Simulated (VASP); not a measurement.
# TiB in VASP: a series of runs

The runs below take TiB through single point, relaxation of cell and atoms, with PBEsol.

Program: VASP 6.6.1. These are calculated values, not measurements. Logs are shortened: lines on timing, memory, paths and dates and some standing lists are left out, and cuts for length are marked.

## 1. The cell of the first run

Symmetry: F-43m, No. 216, cubic system. Conventional cell: a = 4.907 Å, b = 4.907 Å, c = 4.907 Å, α = 90.00°, β = 90.00°, γ = 90.00°. Ti (site symmetry -43m) has 4 B at 2.12 Å within 2.8 Å. B (site symmetry -43m) has 4 Ti at 2.12 Å within 2.8 Å.

## 2. Single point, PBEsol

INCAR

```
PREC = Accurate ; ENCUT = 520
EDIFF = 1E-6 ; ISMEAR = 0
SIGMA = 0.1 ; LREAL = False
LASPH = True ; NELM = 100
ALGO = Normal ; ISIF = 2
LWAVE = False ; LCHARG = False
GGA = PS ; NBANDS = 14
```

KPOINTS

```
regular mesh
0
Gamma
  14 14 14
```

POSCAR

```
TiB
1.0
    0.0000000000      2.4533420114      2.4533420114
    2.4533420114      0.0000000000      2.4533420114
    2.4533420114      2.4533420114      0.0000000000
Ti B
1 1
Direct
    0.7500000000      0.7500000000      0.7500000000
    0.0000000000      0.0000000000      0.0000000000
```

Potentials or basis: VASP PAW PBE potentials, release 64 (Ti_sv, B).

Started as:

```console
> cat potpaw_PBE.64/Ti_sv/POTCAR potpaw_PBE.64/B/POTCAR > POTCAR
> mpirun -np 1 vasp_std > vasp.out
```

OUTCAR:

```text
PREC = Accurate
   ENCUT = 520
   EDIFF = 1E-6
   ISMEAR = 0
   LREAL = False
   LASPH = True
   NELM = 100
   ISIF = 2
   GGA = PS

 ion  position               nearest neighbor table
   1  0.750  0.750  0.750-   2 2.12   2 2.12   2 2.12   2 2.12
   2  0.000  0.000  0.000-   1 2.12   1 2.12   1 2.12   1 2.12

  LATTYP: Found a face centered cubic cell.
 ALAT       =     4.9066840228

  Lattice vectors:

 A1 = (   0.0000000000,   2.4533420114,   2.4533420114)
 A2 = (   2.4533420114,   0.0000000000,   2.4533420114)
 A3 = (   2.4533420114,   2.4533420114,   0.0000000000)

Analysis of symmetry for initial positions (statically):
=====================================================================
 Subroutine PRICEL returns:
 Original cell was already a primitive cell.

 Routine SETGRP: Setting up the symmetry group for a
 face centered cubic supercell.

 Subroutine GETGRP returns: Found 24 space group operations
 (whereof 24 operations were pure point group operations)
 out of a pool of 48 trial point group operations.

The static configuration has the point symmetry T_d .

Analysis of symmetry for dynamics (positions and initial velocities):
=====================================================================
 Subroutine PRICEL returns:
 Original cell was already a primitive cell.

 Routine SETGRP: Setting up the symmetry group for a
 face centered cubic supercell.

 Subroutine GETGRP returns: Found 24 space group operations
 (whereof 24 operations were pure point group operations)
 out of a pool of 48 trial point group operations.

The dynamic configuration has the point symmetry T_d .

 Subroutine INISYM returns: Found 24 space group operations
 (whereof 24 operations are pure point group operations),
 and found     1 'primitive' translations

----------------------------------------------------------------------------------------

                                     Primitive cell

  volume of cell :      29.5328

  direct lattice vectors                    reciprocal lattice vectors
     0.000000000  2.453342011  2.453342011    -0.203803627  0.203803627  0.203803627
     2.453342011  0.000000000  2.453342011     0.203803627 -0.203803627  0.203803627
     2.453342011  2.453342011  0.000000000     0.203803627  0.203803627 -0.203803627

  length of vectors
     3.469549546  3.469549546  3.469549546     0.352998237  0.352998237  0.352998237

  position of ions in fractional coordinates (direct lattice)
[... 76 lines left out ...]
   LASPH  =      T    aspherical Exc in radial PAW
   ENCUT  =  520.0 eV  38.22 Ry    6.18 a.u.   6.45  6.45  6.45*2*pi/ulx,y,z
   NELM   =    100;   NELMIN=  2; NELMDL= -5     # of ELM steps
   EDIFF  = 0.1E-05   stopping-criterion for ELM
   LREAL  =      F    real-space projection
[... 7 lines left out ...]
   TEBEG  =    0.0;   TEEND  =   0.0 temperature during run
   PSTRESS=    0.0 pullay stress
   NELECT =      15.0000    total number of electrons
   NUPDOWN=      -1.0000    fix difference up-down
   EMIN   =  10.00;   EMAX   =-10.00  energy-range for DOS
   EFERMI =   0.00;   METHOD = LEGACY
   ISMEAR =     0;   SIGMA  =   0.10  broadening in eV -4-tet -1-fermi 0-gaus
   EFERMI_NEDOS =   21; number of points for ismear=-14 and -15
   IALGO  =     38    algorithm
   IMIX   =      4    mixing-type and parameters
     AMIX     =   0.40;   BMIX     =  1.00
     AMIX_MAG =   1.60;   BMIX_MAG =  1.00
  volume/ion in A,a.u.               =      14.77        99.65
  Fermi-wavevector in a.u.,A,eV,Ry     =   1.306182  2.468327 23.213069  1.706112
  Thomas-Fermi vector in A             =   2.437002
   LORBIT       =      0    0 simple, 1 ext, 2 COOP (PROOUT), +10 PAW based schemes
   GGA     = PS    functional components
   LHFCALC =     F    Hartree Fock is set to
   AEXX    =    0.0000 exact exchange contribution
   IVDW    =     0    specifies the selected vdW correction
   LEPSILON=     F    determine dielectric tensor
   LRPA    =     F    only Hartree local field effects (RPA)
 non-spin polarized calculation
 Gauss-broadening in eV      SIGMA  =   0.10
  energy-cutoff  :      520.00
  volume of cell :       29.53
 maximum number of plane-waves:       821
 NGX is ok and might be reduce to    28
   NGX = 13   NGY = 13   NGZ = 13

 number of electron      14.9999998 magnetization

 Free energy of the ion-electron system (eV)
  ---------------------------------------------------
  ext. energy  EPLUGINS =         0.00000000
  ---------------------------------------------------
  free energy    TOTEN  =       -13.83099801 eV

  energy without entropy =      -13.82278628  energy(sigma->0) =      -13.82689215

 E-fermi :   4.7626     XC(G=0): -10.7168

 val. band max:        4.7477902667   @ k =   0.5000   0.2857   0.1429
 cond. band min:       4.7680242986   @ k =   0.4286   0.2857   0.0714
 fundamental gap:      0.0202340319
 Fermi energy:         4.7625884133

 k-point     1 :       0.0000    0.0000    0.0000
  band No.  band energies     occupation
      1     -51.0878      2.00000
      2     -27.4039      2.00000
      3     -27.4039      2.00000
      4     -27.4039      2.00000
      5      -3.0495      2.00000
      6       3.7471      2.00000
      7       3.7471      2.00000
      8       3.7471      2.00000
      9       6.9523      0.00000
     10       6.9523      0.00000
     11      13.0986      0.00000
     12      13.4472      0.00000
     13      13.4472      0.00000
     14      13.4472      0.00000
[... 377 lines left out ...]
      1     -51.0792      2.00000
      2     -27.4756      2.00000
      3     -27.4254      2.00000
      4     -27.4235      2.00000
      5      -1.8713      2.00000
      6       2.9825      2.00000
      7       4.1407      2.00000
      8       4.2190      2.00000
      9       6.3684      0.00000
     10       7.1997      0.00000
     11      10.7276      0.00000
     12      11.7395      0.00000
     13      12.5112      0.00000
     14      14.7571      0.00000

 [... further k-points ...]
[... 5 lines left out ...]
  --------------------------------------------------------------------------------------
  -------------------------------------------------------------------------------------
  Total        0.0031217      0.0031217      0.0031217      0.0000000      0.0000000      0.0000000
  in kB        0.1693529      0.1693529      0.1693529      0.0000000      0.0000000      0.0000000
  external PRESSURE =       0.1693529 kB  Pullay stress =       0.0000000 kB

 VOLUME and BASIS-vectors are now :
 -----------------------------------------------------------------------------
  energy-cutoff  :      520.00
  volume of cell :       29.53
      direct lattice vectors                 reciprocal lattice vectors
     0.000000000  2.453342011  2.453342011    -0.203803627  0.203803627  0.203803627
     2.453342011  0.000000000  2.453342011     0.203803627 -0.203803627  0.203803627
     2.453342011  2.453342011  0.000000000     0.203803627  0.203803627 -0.203803627

 POSITION                                       TOTAL-FORCE (eV/Angst)
 -----------------------------------------------------------------------------------
      3.68001      3.68001      3.68001        -0.000000      0.000000      0.000000
      0.00000      0.00000      0.00000         0.000000     -0.000000     -0.000000
 -----------------------------------------------------------------------------------
    total drift:                                0.000001      0.000001      0.000001

  FREE ENERGIE OF THE ION-ELECTRON SYSTEM (eV)
  ---------------------------------------------------
  free  energy   TOTEN  =       -13.8309980103 eV

  energy  without entropy=      -13.8227862803  energy(sigma->0) =      -13.82689215
```

It took 35 s on 1 thread of Intel Xeon Platinum 8488C (Sapphire Rapids), shared host; peak memory 0.18 GiB.

What came out:

| Item | Value |
| --- | --- |
| Free energy | -13.8310 eV |
| Pressure | 0.0 GPa |

Caveat: the PAW data sets were made with another functional, which shifts forces and pressure a little.

## 3. Relaxation of cell and atoms, PBEsol

INCAR

```
PREC = Accurate
ENCUT = 600
EDIFF = 1E-6
ISMEAR = 0
SIGMA = 0.1
LREAL = F
LASPH = T
NELM = 100
ALGO = Normal
ISIF = 3
LWAVE = F
LCHARG = F
GGA = PS
IBRION = 2
NSW = 100
EDIFFG = -0.005
```

KPOINTS is that of step 2.

POSCAR is that of step 2.

Potentials or basis: VASP PAW PBE potentials, release 64 (Ti_sv, B).

Started as:

```console
> cat potpaw_PBE.64/Ti_sv/POTCAR potpaw_PBE.64/B/POTCAR > POTCAR
> mpirun -np 1 vasp_std > vasp.out
```

Run time: 56 s. Hardware: 1 thread of Intel Xeon Platinum 8488C (Sapphire Rapids), shared host; peak memory 0.19 GiB.

The run converged. Its results:

```
Free energy                            : -13.8314 eV
Relaxed volume                         : 14.78 Å³/atom
Relaxed cell                           : a = 3.471 Å, b = 3.471 Å, c = 3.471 Å, α = 60.00°, β = 60.00°, γ = 60.00°
Space group after relaxing (to 0.05 Å) : F-43m (No. 216)
Energy gained by relaxing              : 0.0 meV/atom
Ionic steps                            : 2
Pressure after relaxing                : 0.0 GPa
```

Final structure:
```
Ti B
1.0
     0.00000    2.45414    2.45414
     2.45414    0.00000    2.45414
     2.45414    2.45414    0.00000
Ti B
1 1
Direct
  0.75000 0.75000 0.75000
  0.00000 0.00000 0.00000
```

Levels at points of the mesh, in eV from the Fermi level:
```csv
k point,band 4,band 5,band 6,band 7,band 8,band 9,band 10,band 11
"(0.00, 0.00, 0.00)",-32.17,-7.81,-1.01,-1.01,-1.01,2.19,2.19,8.33
"(0.50, 0.00, 0.00)",-32.19,-5.44,-2.35,-0.57,-0.57,2.61,2.61,3.34
"(0.50, 0.50, 0.00)",-32.23,-4.59,-2.90,0.63,0.91,0.91,2.91,3.87
```

Caveat: the PAW data sets were made with another functional, which shifts forces and pressure a little.

## 4. Single point, PBEsol (shear of c along a, cell held: +4.0 %, then relaxed in part)

INCAR

```
SYSTEM = TiB
ALGO = Normal
EDIFF = 1E-6
ENCUT = 520
GGA = PS
ISIF = 2
ISMEAR = 0
LASPH = .True.
LCHARG = .False.
LREAL = .False.
LWAVE = .False.
NBANDS = 23
NELM = 100
PREC = Accurate
SIGMA = 0.1
```

KPOINTS

```
k-points
0
Gamma
  12 12 10
  0 0 0
```

POSCAR

```
TiB
1.0
    2.4533420114      2.4533420114      0.0000000000
   -2.4533420114      2.4533420114      0.0000000000
    0.1387819818      0.1387819818      4.9066840228
Ti B
2 2
Direct
    0.4931569471      0.0000000000      0.2501977314
   -0.0068430529      0.5000000000      0.7501977314
    0.0068430529      0.0000000000     -0.0001977314
    0.5068430529      0.5000000000      0.4998022686
```

Started as:

```console
> cat potpaw_PBE.64/Ti_sv/POTCAR potpaw_PBE.64/B/POTCAR > POTCAR
> mpirun -np 1 vasp_std > vasp.out
```

Run time: 6.4 min. Hardware: 1 thread of Intel Xeon Platinum 8488C (Sapphire Rapids), shared host; peak memory 0.57 GiB.

It converged, with:

| Quantity | Value |
| --- | --- |
| Free energy | -27.6617 eV |
| Pressure | 0.0 GPa |
| Band gap on the k mesh | zero (band 15 reaches 5.61 eV, above the bottom of band 16 at 4.24 eV) |

Forces on the atoms (eV/Å):
```
Ti  -0.001 -0.001 -0.001
Ti  -0.001 -0.001 -0.001
B    0.001  0.001  0.001
B    0.001  0.001  0.001
```

Stress tensor (GPa, compression positive):
```
-0.02 -0.18  0.04
-0.18 -0.02  0.04
 0.04  0.04  0.03
```

Levels at points of the mesh, in eV from the Fermi level:
| k point | band 12 | band 13 | band 14 | band 15 | band 16 | band 17 | band 18 | band 19 |
| --- | --- | --- | --- | --- | --- | --- | --- | --- |
| (0.00, 0.00, 0.00) | -1.16 | -1.01 | -0.85 | 0.56 | 0.90 | 0.97 | 2.18 | 2.19 |
| (0.50, 0.00, 0.00) | -1.79 | -1.09 | -1.09 | -0.24 | -0.24 | 1.84 | 1.84 | 2.67 |
| (0.00, 0.50, 0.00) | -1.79 | -1.10 | -1.10 | -0.22 | -0.22 | 1.83 | 1.83 | 2.67 |
| (0.50, 0.50, 0.00) | -2.90 | 0.59 | 0.59 | 0.84 | 0.84 | 1.02 | 1.02 | 2.92 |
| (0.00, 0.00, 0.50) | -1.94 | -0.36 | -0.36 | -0.35 | -0.35 | 1.19 | 1.19 | 2.53 |
| (0.50, 0.00, 0.50) | -2.25 | -0.70 | -0.65 | -0.50 | -0.45 | 2.52 | 2.59 | 2.62 |
| (0.00, 0.50, 0.50) | -2.36 | -0.61 | -0.61 | -0.53 | -0.53 | 2.50 | 2.50 | 2.69 |
| (0.50, 0.50, 0.50) | -2.05 | -0.43 | -0.43 | 0.41 | 0.41 | 1.01 | 1.01 | 2.36 |

Caveat: the cell differs from its parent crystal (shear of c along a, cell held: +4.0 %, then relaxed in part); the PAW data sets were made with another functional, which shifts forces and pressure a little.

## 5. Single point, PBEsol

INCAR

```
SYSTEM = TiB
PREC = Accurate
ENCUT = 520
EDIFF = 1E-6
ISMEAR = 0
SIGMA = 0.1
LREAL = .False.
LASPH = .True.
NELM = 80
ALGO = Normal
ISIF = 2
LWAVE = .False.
LCHARG = .True.
GGA = PS
LELF = .True.
LVHAR = .True.
NBANDS = 14
```

KPOINTS

```
regular mesh
0
Gamma
  8 8 8
  0 0 0
```

POSCAR

```
TiB
1.0
    0.0000000000      2.4533420120      2.4533420120
    2.4533420120      0.0000000000      2.4533420120
    2.4533420120      2.4533420120      0.0000000000
Ti B
1 1
Direct
    0.7500000000      0.7500000000      0.7500000000
    0.0000000000      0.0000000000      0.0000000000
```

Started as:

```console
> cat potpaw_PBE.64/Ti_sv/POTCAR potpaw_PBE.64/B/POTCAR > POTCAR
> mpirun -np 1 vasp_std > vasp.out
```

Wall time 7.2 s (1 thread of Intel Xeon 6975P-C (Granite Rapids), shared host); peak memory 0.16 GiB.

It converged, with:

```yaml
Free_energy: -13.8336 eV
Pressure: 0.1 GPa
```

Levels at points of the mesh, in eV from the Fermi level:
```tsv
k point	band 4	band 5	band 6	band 7	band 8	band 9	band 10	band 11	band 12	band 13
(0.00, 0.00, 0.00)	-32.13	-7.78	-0.98	-0.98	-0.98	2.22	2.22	8.37	8.72	8.72
(0.50, 0.00, 0.00)	-32.16	-5.40	-2.31	-0.54	-0.54	2.65	2.65	3.37	6.61	6.61
(0.50, 0.50, 0.00)	-32.19	-4.55	-2.87	0.67	0.95	0.95	2.95	3.91	3.91	4.13
```

Caveat: the PAW data sets were made with another functional, which shifts forces and pressure a little.

## 6. Summary

```csv
task,cell,k mesh,cutoff (eV),gap on the mesh (eV),pressure (GPa)
single point,"a = 3.470 Å, angles 60.0°, 2 atoms",14 × 14 × 14,520,none,0.0
relaxation of cell and atoms,"relaxed from a = 3.470 Å, angles 60.0°, 2 atoms",14 × 14 × 14,600,none,0.0
single point,"a = 3.470, b = 3.470, c = 4.911 Å, angles 90.0, 87.7, 90.0°, 4 atoms",12 × 12 × 10,520,none,0.0
single point,"a = 3.470 Å, angles 60.0°, 2 atoms",8 × 8 × 8,520,none,0.1
```

Alike in all rows: level PBEsol; potentials or basis VASP PAW PBE potentials, release 64 (Ti_sv, B); no spin polarisation; smearing gaussian 0.1 eV.

Caveats: the PAW data sets were made with another functional, which shifts forces and pressure a little.

Total energies depend on the potentials used, so only differences within one code and one set of settings carry meaning.
